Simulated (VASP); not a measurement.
**GaSb3: relaxation of cell and atoms with PBE**

Crystal: GaSb3.

```
Ga Sb
1.0
     5.39716    0.00000    0.00000
     0.00000    5.39716    0.00000
     0.00000    0.00000    5.39716
Ga Sb
1 3
Direct
  0.00000 0.00000 0.00000
  0.50000 0.00000 0.00000
  0.00000 0.00000 0.50000
  0.00000 0.50000 0.00000
```

- Program: VASP 6.6.1
- Task: relaxation of cell and atoms
- Functional: PBE
- Potentials or basis: VASP PAW PBE potentials, release 64 (Ga_d, Sb)
- Cutoff: 500 eV
- k mesh: 4 × 4 × 4
- Occupations: fermi-dirac, width 0.02 eV
- Spin: no spin polarisation
- Dipole correction: no
- Further INCAR settings: ALGO = Normal; EDIFF = 1e-07; IBRION = 2; EDIFFG = -0.02; NSW = 50; ISIF = 3

- Relaxed volume: 39.48 Å³/atom
- Relaxed cell: a = 5.405 Å, b = 5.405 Å, c = 5.405 Å, α = 90.00°, β = 90.00°, γ = 90.00°
- Space group after relaxing (to 0.1 Å): Pm-3m (No. 221)
- Energy gained by relaxing: 0.1 meV/atom
- Ionic steps: 2
- Pressure after relaxing: 0.0 GPa
- Band gap on the k mesh: zero (bands 14 and 15 overlap by 1.69 eV)

The path:
```
step  energy change (eV)  largest force (eV/Å)  pressure (GPa)  volume (Å³)
   1              0.0000                0.0000            0.13       157.22
   2             -0.0002                0.0000           -0.02       157.93
```

Final structure:
```
Ga Sb
1.0
     5.40531    0.00000    0.00000
     0.00000    5.40531    0.00000
     0.00000    0.00000    5.40531
Ga Sb
1 3
Direct
  0.00000 0.00000 0.00000
  0.50000 0.00000 0.00000
  0.00000 0.00000 0.50000
  0.00000 0.50000 0.00000
```

Levels at points of the mesh, in eV from the Fermi level:
```csv
k point,band 12,band 13,band 14,band 15,band 16,band 17
"(0.00, 0.00, 0.00)",-2.68,0.40,0.40,0.40,0.88,0.88
"(0.50, 0.00, 0.00)",-1.00,-0.69,-0.69,-0.28,0.74,0.74
"(0.50, 0.50, 0.00)",-0.59,-0.59,-0.59,-0.59,1.04,2.24
"(0.50, 0.50, 0.50)",-2.54,1.10,1.10,2.28,2.28,2.28
```

It took 33 s on 1 thread of Intel(R) Xeon(R) Processor (Emerald Rapids), with other jobs on the host, peak memory 0.26 GiB.

Caveat: spin-orbit coupling is left out, which moves the levels of the heavy elements.
